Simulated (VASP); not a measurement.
# Se (P3_121) in VASP: single point with PBE

Aim: the single point of Se with PBE.

All numbers are computed with VASP 6.6.1; they aren't measurements. Logs are shortened: lines on timing, memory, paths and dates and some standing lists are left out, and cuts for length are marked.

**1. The cell of the first run**

Symmetry: P3_121, No. 152, trigonal system. The conventional cell has a = 4.366 Å, b = 4.366 Å, c = 4.954 Å, α = 90.00°, β = 90.00°, γ = 120.00°. Se (site symmetry 2) has 2 Se at 2.37 Å within 3.1 Å.

**2. Single point, PBE**

INCAR reads:

```
SYSTEM = Se
ALGO     = Normal         ! electronic algorithm
EDIFF    = 1E-6           ! SCF threshold, eV
ENCUT    = 500            ! plane-wave cutoff, eV
GGA      = PE             ! functional
GGA_COMPAT= .FALSE.      
ISIF     = 2              ! what is computed and relaxed
ISMEAR   = 0              ! smearing method
LASPH    = .TRUE.         ! aspherical terms in the spheres
LCHARG   = .FALSE.        ! write CHGCAR
LREAL    = .FALSE.        ! projectors in reciprocal space
LWAVE    = .FALSE.        ! write WAVECAR
NBANDS   = 16             ! bands
NELM     = 120            ! most SCF steps
PREC     = Accurate       ! precision mode
SIGMA    = 0.01           ! smearing width, eV
```

KPOINTS reads:

```
k-points
0
G
  5 5 4
  0 0 0
```

POSCAR reads:

```
Se
1.0
    4.3662000000      0.0000000000      0.0000000000
   -2.1831000000      3.7812401180      0.0000000000
    0.0000000000      0.0000000000      4.9536000000
Se
3
Direct
    0.2254000000      0.0000000000      0.3333330000
    0.0000000000      0.2254000000      0.6666670000
    0.7746000000      0.7746000000      0.0000000000
```

Potentials or basis: VASP PAW PBE potentials, release 64 (Se).

Run with:

```sh
$ cat potpaw_PBE.64/Se/POTCAR > POTCAR
$ mpirun -np 1 vasp_std > vasp.out
```

OUTCAR:

```text
SYSTEM = Se
   EDIFF = 1E-6
   ENCUT = 500
   GGA = PE
   ISIF = 2
   ISMEAR = 0
   LASPH = .TRUE.
   LREAL = .FALSE.
   NELM = 120
   PREC = Accurate

 ion  position               nearest neighbor table
   1  0.225  0.000  0.333-   3 2.37   2 2.37
   2  0.000  0.225  0.667-   3 2.37   1 2.37
   3  0.775  0.775  0.000-   2 2.37   1 2.37

  LATTYP: Found a hexagonal cell.
 ALAT       =     4.3662000000
 C/A-ratio  =     1.1345334616

  Lattice vectors:

 A1 = (   4.3662000000,   0.0000000000,   0.0000000000)
 A2 = (  -2.1831000000,   3.7812401180,   0.0000000000)
 A3 = (   0.0000000000,   0.0000000000,   4.9536000000)

Analysis of symmetry for initial positions (statically):
=====================================================================
 Subroutine PRICEL returns:
 Original cell was already a primitive cell.

 Routine SETGRP: Setting up the symmetry group for a
 hexagonal supercell.

 Subroutine GETGRP returns: Found  6 space group operations
 (whereof  2 operations were pure point group operations)
 out of a pool of 24 trial point group operations.

The static configuration has the point symmetry C_2 .
 The point group associated with its full space group is D_3 .

Analysis of symmetry for dynamics (positions and initial velocities):
=====================================================================
 Subroutine PRICEL returns:
 Original cell was already a primitive cell.

 Routine SETGRP: Setting up the symmetry group for a
 hexagonal supercell.

 Subroutine GETGRP returns: Found  6 space group operations
 (whereof  2 operations were pure point group operations)
 out of a pool of 24 trial point group operations.

The dynamic configuration has the point symmetry C_2 .
 The point group associated with its full space group is D_3 .

 Subroutine INISYM returns: Found  6 space group operations
 (whereof  2 operations are pure point group operations),
 and found     1 'primitive' translations

----------------------------------------------------------------------------------------

                                     Primitive cell

  volume of cell :      81.7822

  direct lattice vectors                    reciprocal lattice vectors
     4.366200000  0.000000000  0.000000000     0.229032110  0.132231751  0.000000000
    -2.183100000  3.781240118  0.000000000     0.000000000  0.264463501  0.000000000
     0.000000000  0.000000000  4.953600000     0.000000000  0.000000000  0.201873385

  length of vectors
     4.366200000  4.366200000  4.953600000     0.264463501  0.264463501  0.201873385

  position of ions in fractional coordinates (direct lattice)
     0.225400000  0.000000000  0.333333000
     0.000000000  0.225400000  0.666667000
     0.774600000  0.774600000  0.000000000

  ion indices of the primitive-cell ions
   primitive index   ion index
                 1           1
                 2           2
                 3           3

----------------------------------------------------------------------------------------

 KPOINTS: k-points

Automatic generation of k-mesh.
 Grid dimensions read from file:
 generate k-points for:    5    5    4

 Generating k-lattice:

  Cartesian coordinates                     Fractional coordinates (reciprocal lattice)
     0.045806422  0.026446350  0.000000000     0.200000000  0.000000000  0.000000000
     0.000000000  0.052892700  0.000000000     0.000000000  0.200000000  0.000000000
     0.000000000  0.000000000  0.050468346     0.000000000  0.000000000  0.250000000

  Length of vectors
     0.052892700  0.052892700  0.050468346

  Shift w.r.t. Gamma in fractional coordinates (k-lattice)
     0.000000000  0.000000000  0.000000000

 Subroutine IBZKPT returns following result:
 ===========================================

 Found     17 irreducible k-points:

 Following reciprocal coordinates:
            Coordinates               Weight
  0.000000  0.000000  0.000000      1.000000
  0.200000 -0.000000  0.000000      6.000000
  0.400000 -0.000000  0.000000      6.000000
  0.200000  0.200000  0.000000      6.000000
  0.400000  0.200000  0.000000      6.000000
  0.000000  0.000000  0.250000      2.000000
[... 9 lines left out ...]
  0.200000  0.200000  0.500000      6.000000
  0.400000  0.200000  0.500000      6.000000
   k-points           NKPTS =     17   k-points in BZ     NKDIM =     17   number of bands    NBANDS=     16
   number of dos      NEDOS =    301   number of ions     NIONS =      3
   total plane-waves  NPLWV =  36864
   dimension x,y,z NGX =    32 NGY =   32 NGZ =   36
   dimension x,y,z NGXF=    64 NGYF=   64 NGZF=   72
   ions per type =               3
   NGX,Y,Z   is equivalent  to a cutoff of  12.18, 12.18, 12.08 a.u.
   NGXF,Y,Z  is equivalent  to a cutoff of  24.37, 24.37, 24.16 a.u.
 SYSTEM =  Se
   PREC   = accura    normal or accurate (medium, high low for compatibility)
   ISTART =      0    job   : 0-new  1-cont  2-samecut
   ICHARG =      2    charge: 1-file 2-atom 10-const
   ISPIN  =      1    spin polarized calculation?
   LNONCOLLINEAR =      F non collinear calculations
   LSORBIT =      F    spin-orbit coupling
   LASPH  =      T    aspherical Exc in radial PAW
   ENCUT  =  500.0 eV  36.75 Ry    6.06 a.u.   7.96  7.96  9.03*2*pi/ulx,y,z
   NELM   =    120;   NELMIN=  2; NELMDL= -5     # of ELM steps
   EDIFF  = 0.1E-05   stopping-criterion for ELM
   LREAL  =      F    real-space projection
   EDIFFG = 0.1E-04   stopping-criterion for IOM
   NSW    =      0    number of steps for IOM
   IBRION =     -1    ionic relax: 0-MD 1-quasi-New 2-CG
   NFREE  =      0    steps in history (QN), initial steepest desc. (CG)
   ISIF   =      2    stress and relaxation
   ISYM   =      2    0-nonsym 1-usesym 2-fastsym
   POTIM  = 0.5000    time-step for ionic-motion
   TEBEG  =    0.0;   TEEND  =   0.0 temperature during run
   PSTRESS=    0.0 pullay stress
   NELECT =      18.0000    total number of electrons
   NUPDOWN=      -1.0000    fix difference up-down
   EMIN   =  10.00;   EMAX   =-10.00  energy-range for DOS
   EFERMI =   0.00;   METHOD = LEGACY
   ISMEAR =     0;   SIGMA  =   0.01  broadening in eV -4-tet -1-fermi 0-gaus
   EFERMI_NEDOS =   21; number of points for ismear=-14 and -15
   IALGO  =     38    algorithm
   IMIX   =      4    mixing-type and parameters
     AMIX     =   0.40;   BMIX     =  1.00
     AMIX_MAG =   1.60;   BMIX_MAG =  1.00
  volume/ion in A,a.u.               =      27.26       183.96
  Fermi-wavevector in a.u.,A,eV,Ry     =   0.988430  1.867862 13.292817  0.976995
  Thomas-Fermi vector in A             =   2.119956
   LORBIT       =      0    0 simple, 1 ext, 2 COOP (PROOUT), +10 PAW based schemes
   GGA     = PE    functional components
   LHFCALC =     F    Hartree Fock is set to
   AEXX    =    0.0000 exact exchange contribution
   IVDW    =     0    specifies the selected vdW correction
   LEPSILON=     F    determine dielectric tensor
   LRPA    =     F    only Hartree local field effects (RPA)
 non-spin polarized calculation
 Gauss-broadening in eV      SIGMA  =   0.01
  energy-cutoff  :      500.00
  volume of cell :       81.78
 maximum number of plane-waves:      2098
 NGX is ok and might be reduce to    32

 number of electron      18.0000004 magnetization

 Free energy of the ion-electron system (eV)
  ---------------------------------------------------
  ext. energy  EPLUGINS =         0.00000000
  ---------------------------------------------------
  free energy    TOTEN  =       -10.46819357 eV

  energy without entropy =      -10.46819357  energy(sigma->0) =      -10.46819357

 E-fermi :   2.7008     XC(G=0):  -8.8423

 val. band max:        2.6503263059   @ k =   0.4000   0.2000   0.5000
 cond. band min:       3.8916679568   @ k =   0.0000   0.0000   0.5000
 fundamental gap:      1.2413416509
 Fermi energy:         2.7007622571

 k-point     1 :       0.0000    0.0000    0.0000
  band No.  band energies     occupation
      1     -13.1744      2.00000
      2      -9.0516      2.00000
      3      -9.0516      2.00000
      4      -1.1588      2.00000
      5      -1.1588      2.00000
      6      -1.0821      2.00000
[... 8 lines left out ...]
     15       9.1618      0.00000
     16      11.0594      0.00000

 k-point     2 :       0.2000   -0.0000    0.0000
  band No.  band energies     occupation
      1     -13.0271      2.00000
      2      -9.1906      2.00000
      3      -9.0377      2.00000
      4      -1.9909      2.00000
      5      -1.5629      2.00000
      6      -0.9023      2.00000
[... 8 lines left out ...]
     15      10.2823      0.00000
     16      11.1827      0.00000

 k-point     3 :       0.4000   -0.0000    0.0000
  band No.  band energies     occupation
      1     -12.7480      2.00000
      2      -9.4877      2.00000
      3      -9.0139      2.00000
      4      -2.4431      2.00000
      5      -1.9743      2.00000
      6      -0.8721      2.00000
[... 8 lines left out ...]
     15      11.7361      0.00000
     16      12.6179      0.00000

 k-point     4 :       0.2000    0.2000    0.0000
  band No.  band energies     occupation
      1     -12.8078      2.00000
      2      -9.3547      2.00000
      3      -9.0906      2.00000
      4      -2.2885      2.00000
      5      -2.0877      2.00000
      6      -0.7010      2.00000
[... 8 lines left out ...]
     15      11.0612      0.00000
     16      12.0350      0.00000
[... 191 lines left out ...]
 k-point    15 :       0.4000   -0.0000    0.5000
  band No.  band energies     occupation
      1     -11.7556      2.00000
      2     -11.6258      2.00000
      3      -7.7651      2.00000
      4      -3.1149      2.00000
      5      -1.7011      2.00000
      6      -1.5042      2.00000
[... 8 lines left out ...]
     15      11.1603      0.00000
     16      11.7946      0.00000

 k-point    16 :       0.2000    0.2000    0.5000
  band No.  band energies     occupation
      1     -11.7721      2.00000
      2     -11.6979      2.00000
      3      -7.6365      2.00000
      4      -2.8860      2.00000
      5      -1.7990      2.00000
      6      -1.6636      2.00000
[... 8 lines left out ...]
     15      10.8865      0.00000
     16      11.5822      0.00000

 k-point    17 :       0.4000    0.2000    0.5000
  band No.  band energies     occupation
      1     -11.6643      2.00000
      2     -11.5789      2.00000
      3      -7.9159      2.00000
      4      -3.1270      2.00000
      5      -2.1279      2.00000
      6      -2.0520      2.00000
[... 8 lines left out ...]
     15      11.4772      0.00000
     16      11.6365      0.00000

------------------------ aborting loop because EDIFF is reached ----------------------------------------

  FORCE on cell =-STRESS in cart. coord.  units (eV):
  Direction    XX          YY          ZZ          XY          YZ          ZX
  --------------------------------------------------------------------------------------
  -------------------------------------------------------------------------------------
  Total        1.1751261      1.1751261      2.1155319      0.0000000      0.0000000     -0.0000000
  in kB       23.0216399     23.0216399     41.4449235      0.0000000      0.0000000     -0.0000000
  external PRESSURE =      29.1627344 kB  Pullay stress =       0.0000000 kB

 VOLUME and BASIS-vectors are now :
 -----------------------------------------------------------------------------
  energy-cutoff  :      500.00
  volume of cell :       81.78
      direct lattice vectors                 reciprocal lattice vectors
     4.366200000  0.000000000  0.000000000     0.229032110  0.132231751  0.000000000
    -2.183100000  3.781240118  0.000000000     0.000000000  0.264463501  0.000000000
     0.000000000  0.000000000  4.953600000     0.000000000  0.000000000  0.201873385

 POSITION                                       TOTAL-FORCE (eV/Angst)
 -----------------------------------------------------------------------------------
      0.98414      0.00000      1.65120         0.436753      0.000000      0.000000
     -0.49207      0.85229      3.30240        -0.218376      0.378239     -0.000000
      1.69103      2.92895      0.00000        -0.218376     -0.378239      0.000000
 -----------------------------------------------------------------------------------
    total drift:                                0.000280     -0.000407      0.000008

  FREE ENERGIE OF THE ION-ELECTRON SYSTEM (eV)
  ---------------------------------------------------
  free  energy   TOTEN  =       -10.4681935712 eV

  energy  without entropy=      -10.4681935712  energy(sigma->0) =      -10.46819357
```

It took 8.4 s on 1 thread of Intel Xeon 8481C, shared host; peak memory 0.18 GiB.

Results:

```yaml
Free_energy: -10.4682 eV
Pressure: 2.9 GPa
Largest_force: 0.437 eV/Å
Band_gap_on_the_k_mesh: 1.24 eV (least direct gap 1.34 eV)
```

Forces in eV/Å, atoms in the order of the input:
```
Se   0.437  0.000  0.000
Se  -0.218  0.378  0.000
Se  -0.218 -0.378  0.000
```

Stress tensor (GPa, compression positive):
```
2.30 0.00 0.00
0.00 2.30 0.00
0.00 0.00 4.14
```
